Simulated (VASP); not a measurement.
BiMo2:

```
Bi Mo
1.0
    -1.80890    1.80890    4.43746
     1.80890   -1.80890    4.43746
     1.80890    1.80890   -4.43746
Bi Mo
1 2
Direct
  0.00000 0.00000 0.00000
  0.66500 0.66500 0.00000
  0.33500 0.33500 0.00000
```

```yaml
Program: VASP 6.6.1
Task: relaxation of cell and atoms
Functional: PBE
Potentials_or_basis: VASP PAW PBE potentials, release 64 (Bi_d, Mo_sv)
Cutoff: 600 eV
k_mesh: 6 × 6 × 6
Occupations: gaussian, width 0.1 eV
Spin: no spin polarisation
```

At the start: pressure -5.6 GPa; volume 19.36 Å³/atom.

Task: How do energy, volume and symmetry change on relaxing?

Result: Over 20 steps the energy falls by 229.7 meV/atom and the volume is 20.02 Å³/atom (+3.4 %); space group I4/mmm (No. 139, to 0.1 Å) before and after.

Step by step:
```tsv
step	energy change (eV)	largest force (eV/Å)	pressure (GPa)	volume (Å³)
1	0.0000	1.3096	-5.61	58.08
2	-0.1292	0.5396	11.63	52.54
3	-0.1629	0.8988	5.51	54.11
4	-0.3198	0.3604	5.12	54.50
5	-0.3954	0.3005	6.60	54.81
6	-0.4006	0.3083	-6.64	59.75
7	-0.4480	0.0247	-0.76	57.25
8	-0.4631	0.0138	-0.56	57.26
9	-0.5186	0.0407	0.06	57.23
10	-0.5530	0.7509	2.07	56.88
11	-0.5591	0.8475	1.78	57.07
12	-0.5702	1.0362	1.05	57.64
13	-0.5899	1.0505	0.87	57.92
14	-0.6439	0.8453	0.22	58.78
15	-0.6870	0.0289	-0.47	60.52
16	-0.6877	0.1068	-0.41	60.28
17	-0.6878	0.0762	-0.42	60.34
18	-0.6887	0.0174	0.07	60.12
19	-0.6888	0.0135	0.33	60.00
20	-0.6892	0.0118	0.11	60.06
```

Final structure:
```xyz
3
Lattice="-1.6158 1.6158 5.7511 1.6158 -1.6158 5.7511 1.6158 1.6158 -5.7511" Properties=species:S:1:pos:R:3 pbc="T T T"
Bi    0.0000    0.0000    0.0000
Mo    0.0000    0.0000    7.9873
Mo    0.0000    0.0000    3.5149
```

Caveat: a cell axis changed by over 15 % at a fixed basis, so the end point is rough.

Time and hardware: the PBE cell relaxation behind this (3 atoms in its input) took 28 min of wall time on one MPI rank of Intel Xeon Platinum 8259CL (Skylake/Cascade Lake). Command: `mpirun -np 1 vasp_std > vasp.out`. The host was shared with other jobs.
